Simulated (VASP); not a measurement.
A run of VASP 6.6.1 is set up as follows.

The input INCAR:

```
ALGO = Normal
DIPOL = 0.5 0.5 0.399
EDIFF = 1E-6
ENCUT = 520
GGA = PE
GGA_COMPAT = F
IDIPOL = 3
ISIF = 2
ISMEAR = 0
IVDW = 12
LASPH = T
LCHARG = T
LDIPOL = T
LELF = T
LREAL = F
LVACPOTAV = T
LVHAR = T
LWAVE = F
NBANDS = 50
NELM = 120
NELMDL = -8
PREC = Accurate
SIGMA = 0.05
```

Contents of KPOINTS:

```
k-points
0
Gamma
  7 7 1
```

POSCAR

```
SnO
1.0
    3.8201710175      0.0000000000      0.0000000000
    0.0000000000      3.8201710175      0.0000000000
    0.0000000000      0.0000000000     22.2260715637
Sn O
4 4
Direct
    0.5000000000      0.0000000000      0.2024649290
    0.0000000000      0.5000000000      0.3087831227
    0.3750000000      0.8750000000      0.4896517925
   -0.1250000000      1.3750000000      0.5959699862
    0.0000000000      0.0000000000      0.2556240258
    0.5000000000      0.5000000000      0.2556240258
   -0.1250000000      0.8750000000      0.5428108894
    0.3750000000      1.3750000000      0.5428108894
```

Potentials or basis: VASP PAW PBE potentials, release 64 (Sn_d, O).

Command:

```bash
$ cat potpaw_PBE.64/Sn_d/POTCAR potpaw_PBE.64/O/POTCAR > POTCAR
$ mpirun -np 1 vasp_std > vasp.out
```

Q: What does it give for the largest force?

A: 0.176 eV/Å.

Q: Predict the band gap on the k mesh.

A: 2.53 eV (least direct gap 2.55 eV).

Q: Predict the dispersion energy per atom.

A: -0.157 eV.

Forces in eV/Å, atoms in the order of the input:
```
Sn  -0.003 -0.003 -0.076
Sn  -0.012 -0.012  0.175
Sn   0.012  0.012 -0.175
Sn   0.003  0.003  0.076
O    0.006 -0.016  0.014
O   -0.016  0.006  0.014
O    0.016 -0.006 -0.014
O   -0.006  0.016 -0.014
```

Caveat: the cell differs from its parent crystal (layers slid over each other); spin-orbit coupling is left out, which moves the levels of the heavy elements.

The PBE+D3(BJ) single point behind this (8 atoms in its input) took 12 min (wall time) on one MPI rank of virtual AMD Turin. The host was shared with other jobs, which can slow a run.
